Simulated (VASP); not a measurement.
Write the native input for VASP 6.6.1 that does the following.

```
Task                   : single point
Functional             : r2SCAN
Potentials or basis    : VASP PAW PBE potentials, release 64 (I, Br, Pt)
Cutoff                 : 440 eV
k mesh                 : 2 × 3 × 3, shifted
Occupations            : fermi-dirac, width 0.1 eV
Spin                   : no spin polarisation
Dipole correction      : no
Further INCAR settings : ALGO = Normal; EDIFF = 1e-06; NBANDS = 49
```

System: Pt2I7Br (a cell with a defect).

```
I Br Pt
1.0
     0.07580    7.14401    6.83824
     3.56449   -3.66501    3.55003
     3.57766    3.70949   -3.51871
I Br Pt
7 1 2
Direct
  0.25901 0.27407 0.23429
  0.74280 0.72926 0.73278
  0.28291 0.71249 0.68211
  0.77031 0.27055 0.26367
  0.99576 0.00650 0.58627
  0.48675 0.45119 0.00563
  0.00444 0.55753 0.96485
  0.46886 0.98739 0.50368
  0.99896 0.03717 0.99232
  0.48442 0.51987 0.51494
```

These files were run (other wordings do the same):

POSCAR

```
Pt2I7Br
1.0
    0.0758030000      7.1440100000      6.8382410000
    3.5644930000     -3.6650090000      3.5500260000
    3.5776580000      3.7094930000     -3.5187070000
I Br Pt
7 1 2
Direct
    0.2590130000      0.2740710000      0.2342880000
    0.7428010000      0.7292600000      0.7327840000
    0.2829050000      0.7124940000      0.6821130000
    0.7703140000      0.2705540000      0.2636670000
    0.9957600000      0.0065030000      0.5862660000
    0.4867530000      0.4511900000      0.0056320000
    0.0044390000      0.5575280000      0.9648500000
    0.4688550000      0.9873880000      0.5036830000
    0.9989560000      0.0371670000      0.9923160000
    0.4844240000      0.5198750000      0.5149400000
```

INCAR.step1

```
ALGO = Normal ; EDIFF = 1E-5
ENCUT = 440 ; GGA = PE
GGA_COMPAT = F ; ISMEAR = -1
LASPH = T ; LCHARG = F
LREAL = F ; LWAVE = T
NBANDS = 49 ; NELM = 120
PREC = Accurate ; SIGMA = 0.1
```

INCAR.step2

```
ALGO = Normal ; EDIFF = 1E-6
ENCUT = 440 ; GGA_COMPAT = F
ISIF = 2 ; ISMEAR = -1
ISTART = 1 ; LASPH = T
LCHARG = F ; LMIXTAU = T
LREAL = F ; LWAVE = F
METAGGA = R2SCAN ; NBANDS = 49
NELM = 120 ; PREC = Accurate
SIGMA = 0.1
```

KPOINTS

```
Automatic mesh
0
Gamma
  2 3 3
  0 0.5 0
```

Potentials or basis: VASP PAW PBE potentials, release 64 (I, Br, Pt).

Launch:

```console
$ cat potpaw_PBE.64/I/POTCAR potpaw_PBE.64/Br/POTCAR potpaw_PBE.64/Pt/POTCAR > POTCAR
$ cp INCAR.step1 INCAR
$ mpirun -np 1 vasp_std > vasp.out
$ cp INCAR.step2 INCAR
$ mpirun -np 1 vasp_std > vasp.out
```

It gave:

```yaml
Pressure: 0.9 GPa
Largest_force: 3.357 eV/Å
Band_gap_on_the_k_mesh: zero (bands 38 and 39 overlap by 0.27 eV)
```

Caveat: the PAW data sets were made with another functional, which shifts forces and pressure a little; spin-orbit coupling is left out, which moves the levels of the heavy elements.

Run time: 6.6 min on 1 thread of Intel(R) Xeon(R) Platinum 8488C (Sapphire Rapids), with other jobs on the host, peak memory 0.48 GiB.
